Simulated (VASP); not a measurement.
Set up this calculation in VASP 6.6.1, as the native input.

```
Task                   : relaxation of cell and atoms
Functional             : PBE
Potentials or basis    : VASP PAW PBE potentials, release 64 (Rb_sv)
Cutoff                 : 500 eV
k mesh                 : 4 × 6 × 6
Occupations            : gaussian, width 0.1 eV
Spin                   : no spin polarisation
Dipole correction      : no
Further INCAR settings : ALGO = Normal; EDIFF = 1e-07; IBRION = 2; EDIFFG = -0.015; NSW = 80; ISIF = 3
```

The structure of Rb lies in POSCAR:

```
Rb
1.0
    0.0000000000      0.0000000000      8.3032104807
    7.6378151693      4.4096946440      0.0000000000
   -7.6378151692      4.4096946440      0.0000000000
Rb
6
Direct
    0.2500000000      0.3333333333      0.3333333333
    0.2500000000      0.6666666667      1.0000000000
    0.2500000000      0.0000000000      0.6666666667
    0.7500000000      0.3333333333      1.0000000000
    0.7500000000      0.6666666667      0.6666666667
    0.7500000000      0.0000000000      0.3333333333
```

This isn't the form of Rb at room conditions, which is bcc.

The input as run:

INCAR

```
PREC = Accurate ; ENCUT = 500
EDIFF = 1E-7 ; ISMEAR = 0
SIGMA = 0.1 ; LREAL = False
LASPH = True ; NELM = 120
ALGO = Normal ; ISIF = 3
LWAVE = False ; LCHARG = False
GGA = PE ; IBRION = 2
NSW = 80 ; EDIFFG = -0.015
GGA_COMPAT = False ; NELMIN = 4
```

KPOINTS

```
Automatic mesh
0
Gamma
  4 6 6
```

Potentials or basis: VASP PAW PBE potentials, release 64 (Rb_sv).

Command:

```sh
$ cat potpaw_PBE.64/Rb_sv/POTCAR > POTCAR
$ mpirun -np 1 vasp_std > vasp.out
```

Results of the run:

```yaml
Relaxed_volume: 91.50 Å³/atom
Relaxed_cell: a = 8.265 Å, b = 8.758 Å, c = 8.758 Å, α = 120.00°, β = 90.00°, γ = 90.00°
Space_group_after_relaxing_to_0.1_Å: P6_3/mmc (No. 194)
Energy_gained_by_relaxing: 0.3 meV/atom
Ionic_steps: 3
Pressure_after_relaxing: 0.0 GPa
Band_gap_on_the_k_mesh: zero (bands 27 and 28 overlap by 1.63 eV)
```

Run time: 22 min on 1 thread of Oxide Virtual Turin-like Processor (shared host), peak memory 0.7 GiB.
